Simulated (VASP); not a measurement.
# NaEuC4 (F-43m) in VASP: notebook

The runs below take NaEuC4 through single point, with PBE.

All numbers are computed with VASP 6.6.1; they aren't measurements. Logs are shortened: lines on timing, memory, paths and dates and some standing lists are left out, and cuts for length are marked.

### 1 The cell of the first run

Symmetry: F-43m, No. 216, cubic system. Conventional cell: a = 6.685 Å, b = 6.685 Å, c = 6.685 Å, α = 90.00°, β = 90.00°, γ = 90.00°. Within 3.8 Å of Na (site symmetry -43m) lie 4 Eu at 2.89 Å and 12 C at 2.90 Å. Eu (site symmetry -43m) has 12 C at 2.73 Å and 4 Na at 2.89 Å within 3.6 Å. C (site symmetry 3m) has 3 C at 1.56 Å within 2.1 Å.

### 2 Single point, PBE, collinear spin, ferromagnetic start

File INCAR:

```
SYSTEM = NaEuC4
ALGO     = Normal         ! electronic algorithm
EDIFF    = 1E-6           ! SCF threshold, eV
ENCUT    = 520            ! plane-wave cutoff, eV
GGA      = PE             ! functional
ISIF     = 2              ! what is computed and relaxed
ISMEAR   = 0              ! smearing method
ISPIN    = 2              ! spin polarisation
LASPH    = .True.         ! aspherical terms in the spheres
LCHARG   = .True.         ! write CHGCAR
LELF     = .True.         ! ELF
LMAXMIX  = 6              ! l up to which the mixer works
LORBIT   = 11             ! projections on sites
LREAL    = .False.        ! projectors in reciprocal space
LVHAR    = .True.       
LWAVE    = .False.        ! write WAVECAR
MAGMOM   = 0 7 0 0 0 0    ! initial moments
NBANDS   = 33             ! bands
NELM     = 150            ! most SCF steps
PREC     = Accurate       ! precision mode
SIGMA    = 0.1            ! smearing width, eV
```

File KPOINTS:

```
k-points
0
Gamma
  4 4 4
  0 0 0
```

File POSCAR:

```
NaEuC4
1.0
    0.0000000000      3.3422651462      3.3422651462
    3.3422651462      0.0000000000      3.3422651462
    3.3422651462      3.3422651462      0.0000000000
Na Eu C
1 1 4
Direct
    0.5000000000      0.5000000000      0.5000000000
    0.7500000000      0.7500000000      0.7500000000
    0.7516948489      0.0827683837      0.0827683837
    0.0827683837      0.0827683837      0.0827683837
    0.0827683837      0.7516948489      0.0827683837
    0.0827683837      0.0827683837      0.7516948489
```

Potentials or basis: VASP PAW PBE potentials, release 64 (Na_pv, Eu, C).

Launch:

```console
cat potpaw_PBE.64/Na_pv/POTCAR potpaw_PBE.64/Eu/POTCAR potpaw_PBE.64/C/POTCAR > POTCAR
mpirun -np 1 vasp_std > vasp.out
```

OUTCAR:

```text
SYSTEM = NaEuC4
   EDIFF = 1E-6
   ENCUT = 520
   GGA = PE
   ISIF = 2
   ISMEAR = 0
   ISPIN = 2
   LASPH = .True.
   LORBIT = 11
   LREAL = .False.
   NELM = 150
   PREC = Accurate

 ion  position               nearest neighbor table
   1  0.500  0.500  0.500-   2 2.89   2 2.89   2 2.89   2 2.89
   2  0.750  0.750  0.750-   3 2.73   5 2.73   6 2.73   3 2.73   4 2.73   5 2.73   3 2.73   4 2.73
                             6 2.73   4 2.73   5 2.73   6 2.73   1 2.89   1 2.89   1 2.89   1 2.89
   3  0.752  0.083  0.083-   4 1.56   5 1.56   6 1.56   2 2.73   2 2.73   2 2.73
   4  0.083  0.083  0.083-   3 1.56   5 1.56   6 1.56   2 2.73   2 2.73   2 2.73
   5  0.083  0.752  0.083-   3 1.56   4 1.56   6 1.56   2 2.73   2 2.73   2 2.73
   6  0.083  0.083  0.752-   3 1.56   4 1.56   5 1.56   2 2.73   2 2.73   2 2.73

  LATTYP: Found a face centered cubic cell.
 ALAT       =     6.6845302924

  Lattice vectors:

 A1 = (   0.0000000000,   3.3422651462,   3.3422651462)
 A2 = (   3.3422651462,   0.0000000000,   3.3422651462)
 A3 = (   3.3422651462,   3.3422651462,   0.0000000000)

Analysis of symmetry for initial positions (statically):
=====================================================================
 Subroutine PRICEL returns:
 Original cell was already a primitive cell.

 Routine SETGRP: Setting up the symmetry group for a
 face centered cubic supercell.

 Subroutine GETGRP returns: Found 24 space group operations
 (whereof 24 operations were pure point group operations)
 out of a pool of 48 trial point group operations.

The static configuration has the point symmetry T_d .

Analysis of symmetry for dynamics (positions and initial velocities):
=====================================================================
 Subroutine PRICEL returns:
 Original cell was already a primitive cell.

 Routine SETGRP: Setting up the symmetry group for a
 face centered cubic supercell.

 Subroutine GETGRP returns: Found 24 space group operations
 (whereof 24 operations were pure point group operations)
 out of a pool of 48 trial point group operations.

The dynamic configuration has the point symmetry T_d .

Analysis of structural, dynamic, and magnetic symmetry:
=====================================================================
 Subroutine PRICEL returns:
 Original cell was already a primitive cell.

 Routine SETGRP: Setting up the symmetry group for a
 face centered cubic supercell.

 Subroutine GETGRP returns: Found 24 space group operations
[... 133 lines left out ...]

 Free energy of the ion-electron system (eV)
  ---------------------------------------------------
  ext. energy  EPLUGINS =         0.00000000
  ---------------------------------------------------
  free energy    TOTEN  =       -43.38125228 eV

  energy without entropy =      -43.36044510  energy(sigma->0) =      -43.37084869

 E-fermi :   3.4894     XC(G=0): -10.6204

 val. band max:        3.3827393128   @ k =   0.5000   0.0000   0.0000
 cond. band min:       3.5164143282   @ k =   0.5000   0.2500   0.0000
 fundamental gap:      0.1336750154
 Fermi energy:         3.4894434764

 spin component 1

 k-point     1 :       0.0000    0.0000    0.0000
  band No.  band energies     occupation
      1     -37.6650      1.00000
      2     -20.8148      1.00000
      3     -20.8148      1.00000
      4     -20.8148      1.00000
      5     -16.3698      1.00000
      6     -16.3698      1.00000
[... 269 lines left out ...]
     31      10.8178      0.00000
     32      11.1133      0.00000
 Fermi energy:         3.4894434764

 spin component 2

 k-point     1 :       0.0000    0.0000    0.0000
  band No.  band energies     occupation
      1     -34.7203      1.00000
      2     -20.8036      1.00000
      3     -20.8036      1.00000
      4     -20.8036      1.00000
      5     -16.0068      1.00000
      6     -14.2856      1.00000
[... 269 lines left out ...]
     31      11.0852      0.00000
     32      11.4843      0.00000
 [bands above 32 left out]

------------------------ aborting loop because EDIFF is reached ----------------------------------------

  FORCE on cell =-STRESS in cart. coord.  units (eV):
  Direction    XX          YY          ZZ          XY          YZ          ZX
  --------------------------------------------------------------------------------------
  -------------------------------------------------------------------------------------
  Total        0.0171876      0.0171876      0.0171876      0.0000000      0.0000000      0.0000000
  in kB        0.3687844      0.3687844      0.3687844      0.0000000      0.0000000      0.0000000
  external PRESSURE =       0.3687844 kB  Pullay stress =       0.0000000 kB

 VOLUME and BASIS-vectors are now :
 -----------------------------------------------------------------------------
  energy-cutoff  :      520.00
  volume of cell :       74.67
      direct lattice vectors                 reciprocal lattice vectors
     0.000000000  3.342265146  3.342265146    -0.149599143  0.149599143  0.149599143
     3.342265146  0.000000000  3.342265146     0.149599143 -0.149599143  0.149599143
     3.342265146  3.342265146  0.000000000     0.149599143  0.149599143 -0.149599143

 POSITION                                       TOTAL-FORCE (eV/Angst)
 -----------------------------------------------------------------------------------
      3.34227      3.34227      3.34227        -0.000000     -0.000000     -0.000000
      5.01340      5.01340      5.01340        -0.000000     -0.000000     -0.000000
      0.55327      2.78900      2.78900         0.068554     -0.068554     -0.068554
      0.55327      0.55327      0.55327         0.068554      0.068554      0.068554
      2.78900      0.55327      2.78900        -0.068554      0.068554     -0.068554
      2.78900      2.78900      0.55327        -0.068554     -0.068554      0.068554
 -----------------------------------------------------------------------------------
    total drift:                                0.000000      0.000000      0.000000

  FREE ENERGIE OF THE ION-ELECTRON SYSTEM (eV)
  ---------------------------------------------------
  free  energy   TOTEN  =       -43.3812522815 eV

  energy  without entropy=      -43.3604450970  energy(sigma->0) =      -43.37084869

 total charge

# of ion       s       p       d       f       tot
--------------------------------------------------
    1        0.064   5.989   0.000   0.000   6.053
    2        2.022   5.739   0.478   6.474  14.714
    3        0.885   1.514   0.000   0.000   2.399
    4        0.885   1.514   0.000   0.000   2.399
    5        0.885   1.514   0.000   0.000   2.399
    6        0.885   1.514   0.000   0.000   2.399
--------------------------------------------------
tot          5.628  17.782   0.478   6.474  30.363

 magnetization (x)

# of ion       s       p       d       f       tot
--------------------------------------------------
    1        0.007   0.003   0.000   0.000   0.011
    2       -0.014  -0.109   0.088   6.368   6.333
    3       -0.028  -0.075   0.000   0.000  -0.103
    4       -0.028  -0.075   0.000   0.000  -0.103
    5       -0.028  -0.075   0.000   0.000  -0.103
    6       -0.028  -0.075   0.000   0.000  -0.103
--------------------------------------------------
tot         -0.118  -0.407   0.088   6.368   5.931
```

OSZICAR:

```text
N       E                     dE             d eps       ncg     rms          rms(c)
DAV:   1     0.298030159844E+03    0.29803E+03   -0.15849E+04  1576   0.457E+03
DAV:   2     0.456982788265E+01   -0.29346E+03   -0.26001E+03  1496   0.578E+02
DAV:   3    -0.404648920985E+02   -0.45035E+02   -0.43849E+02  1638   0.153E+02
[... 17 lines left out ...]
DAV:  21    -0.433812237028E+02    0.82090E-04   -0.11648E-03  1871   0.639E-01    0.150E-01
DAV:  22    -0.433811699146E+02    0.53788E-04   -0.30748E-04  1711   0.266E-01    0.172E-01
DAV:  23    -0.433812483412E+02   -0.78427E-04   -0.98468E-05  1783   0.153E-01    0.800E-02
DAV:  24    -0.433812543312E+02   -0.59900E-05   -0.19867E-05  1874   0.509E-02    0.282E-02
DAV:  25    -0.433812520273E+02    0.23039E-05   -0.86451E-06  1292   0.464E-02    0.325E-02
DAV:  26    -0.433812522815E+02   -0.25420E-06   -0.66289E-07   743   0.150E-02
   1 F= -.43381252E+02 E0= -.43370849E+02  d E =-.208072E-01  mag=     5.9999
```

stdout:

```text
POSCAR found type information on POSCAR NaEuC
 POSCAR found :  3 types and       6 ions
 scaLAPACK will be used
 LDA part: xc-table for (Slater+PW92), standard interpolation
 POSCAR, INCAR and KPOINTS ok, starting setup
 FFT: planning ... GRIDC
 FFT: planning ... GRID_SOFT
 FFT: planning ... GRID
 WAVECAR not read
 entering main loop
```

Wall time 1.8 min (1 thread of Oxide Virtual Turin-like, shared host); peak memory 0.23 GiB.

What came out:

* Free energy: -43.3813 eV
* Pressure: 0.0 GPa
* Largest force: 0.119 eV/Å
* Band gap on the k mesh: zero (filled and empty bands overlap)
* Net moment: 6.00 μB per cell
* Site moments: Na +0.01; Eu +6.33; C -0.10 μB
* Valence electrons inside the program's atomic spheres: Na 6.05; Eu 14.71; C 2.40

Forces on the atoms (eV/Å):
```
Na   0.000  0.000  0.000
Eu   0.000  0.000  0.000
C    0.069 -0.069 -0.069
C    0.069  0.069  0.069
C   -0.069  0.069 -0.069
C   -0.069 -0.069  0.069
```

Caveat: the k points lie up to 0.41 Å⁻¹ apart; spin-orbit coupling is left out, which moves the levels of the heavy elements; without U or exact exchange the f levels are misplaced, which can close gaps and shift moments and volumes.

### 3 Single point, PBE, collinear spin, ferromagnetic start

This run uses another cell than the first one, of 16.58 Å³/atom, 1.332 times its volume.

File INCAR:

```
SYSTEM = NaEuC4
ALGO = Normal
EDIFF = 1E-7
ENCUT = 520
GGA = PE
ISIF = 2
ISMEAR = 0
ISPIN = 2
LASPH = .TRUE.
LCHARG = .FALSE.
LMAXMIX = 6
LORBIT = 11
LREAL = .FALSE.
LWAVE = .FALSE.
MAGMOM = 0 7 0 0 0 0
NBANDS = 33
NELM = 150
PREC = Accurate
SIGMA = 0.1
```

File KPOINTS:

```
k-points
0
G
  4 4 4
  0 0 0
```

File POSCAR:

```
NaEuC4
1.0
    0.0000000000      3.6777023200      3.6777023200
    3.6777023200      0.0000000000      3.6777023200
    3.6777023200      3.6777023200      0.0000000000
Na Eu C
1 1 4
Direct
    0.5000000000      0.5000000000      0.5000000000
    0.7500000000      0.7500000000      0.7500000000
    0.6301557600      0.1232814100      0.1232814100
    0.1232814100      0.1232814100      0.1232814100
    0.1232814100      0.6301557600      0.1232814100
    0.1232814100      0.1232814100      0.6301557600
```

Potentials or basis: VASP PAW PBE potentials, release 64 (Na_pv, Eu, C).

Launch:

```console
cat potpaw_PBE.64/Na_pv/POTCAR potpaw_PBE.64/Eu/POTCAR potpaw_PBE.64/C/POTCAR > POTCAR
mpirun -np 1 vasp_std > vasp.out
```

It took 3.5 min on 1 thread of Oxide Virtual Turin-like, shared host; peak memory 0.27 GiB.

It converged, with:

```yaml
Free_energy: -33.8038 eV
Pressure: -17.7 GPa
Largest_force: 1.163 eV/Å
Net_moment: 7.82 μB per cell
Site_moments: Na +0.01; Eu +6.48; C +0.12 μB
Valence_electrons_inside_the_program's_atomic_spheres: Na 6.04; Eu 14.62; C 2.01
```

Forces in eV/Å, atoms in the order of the input:
```
Na   0.000  0.000  0.000
Eu   0.000  0.000  0.000
C   -0.671  0.671  0.671
C   -0.671 -0.671 -0.671
C    0.671 -0.671  0.671
C    0.671  0.671 -0.671
```

Levels at points of the mesh, in eV from the Fermi level:
Spin up:
```csv
k point,band 20,band 21,band 22,band 23,band 24,band 25,band 26,band 27,band 28,band 29
"(0.00, 0.00, 0.00)",-0.36,-0.35,-0.30,-0.30,-0.30,2.59,2.67,2.67,2.67,3.70
"(0.50, 0.00, 0.00)",-0.37,-0.34,-0.19,-0.18,-0.18,0.34,0.34,0.92,2.58,2.70
"(0.50, 0.50, 0.00)",-0.34,-0.34,-0.30,-0.30,0.14,0.32,0.50,0.50,0.54,3.39
```
Spin down:
| k point | band 15 | band 16 | band 17 | band 18 | band 19 | band 20 |
| --- | --- | --- | --- | --- | --- | --- |
| (0.00, 0.00, 0.00) | -2.36 | -1.63 | -1.63 | 2.79 | 2.92 | 2.92 |
| (0.50, 0.00, 0.00) | -0.16 | -0.15 | -0.15 | 0.54 | 0.54 | 1.10 |
| (0.50, 0.50, 0.00) | 0.03 | 0.06 | 0.39 | 0.42 | 0.58 | 0.62 |

Caveat: the k points lie up to 0.37 Å⁻¹ apart; spin-orbit coupling is left out, which moves the levels of the heavy elements; without U or exact exchange the f levels are misplaced, which can close gaps and shift moments and volumes; forces of over 1 eV/Å act on the atoms, so gaps and moduli don't describe the material at rest. The state reached can hang on the start; a lower one may exist.

(Continued in part 2 of 2.)
